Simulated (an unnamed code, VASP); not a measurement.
**GaN: VASP beside the unnamed code**

```xyz
6
Lattice="2.2742 -2.2742 0.0000 2.2742 0.0000 -2.2742 6.0645 3.7905 3.7905" Properties=species:S:1:pos:R:3 pbc="T T T"
Ga    5.8753    1.3268    3.6010
Ga    3.6010    1.3268    1.3268
Ga    3.6010   -0.9474   -0.9474
N     7.0124    2.4639    2.4639
N     4.7381    0.1897    2.4639
N     2.4639    0.1897    0.1897
```

Alike in both runs: task single point; functional PBE; k mesh 10 × 10 × 4; occupations gaussian, width 0.05 eV; no spin polarisation.

```csv
,VASP,unnamed code
version,VASP 6.6.1,unnamed code
potentials or method,"VASP PAW PBE potentials, release 64 (Ga_d, N), cutoff 520 eV","scalar-relativistic, plane waves, PAW"
valence electrons in the cell,54,54
```

```csv
,VASP,unnamed code,unnamed code less VASP
gap on the k mesh at the Fermi level (eV),0.14,0.14,-0.002
least direct gap on the mesh (eV),0.16,0.16,-0.004
pressure (GPa),0.7,0.7,-0.06
"traceless stress, the component that is largest in VASP (GPa)",5.97,6.00,+0.027
rms of the force components (eV/Å),0.334,0.334,-0.0006
```

Atom by atom the forces differ by 0.003 eV/Å (rms over components).

Time and hardware:

- unnamed code: 8.6 s of wall time on 2 threads of an Arm Neoverse V2, started by `dft run input.yaml --threads 2 --pin off --max-ram 5120MiB --backend cpu --events-out ev --progress --plain --runs-dir out`.

Each run was timed once on a shared host, so it is rough. A run may also have computed things that aren't shown. The unnamed code was a development build. These times show the scale of the cost.
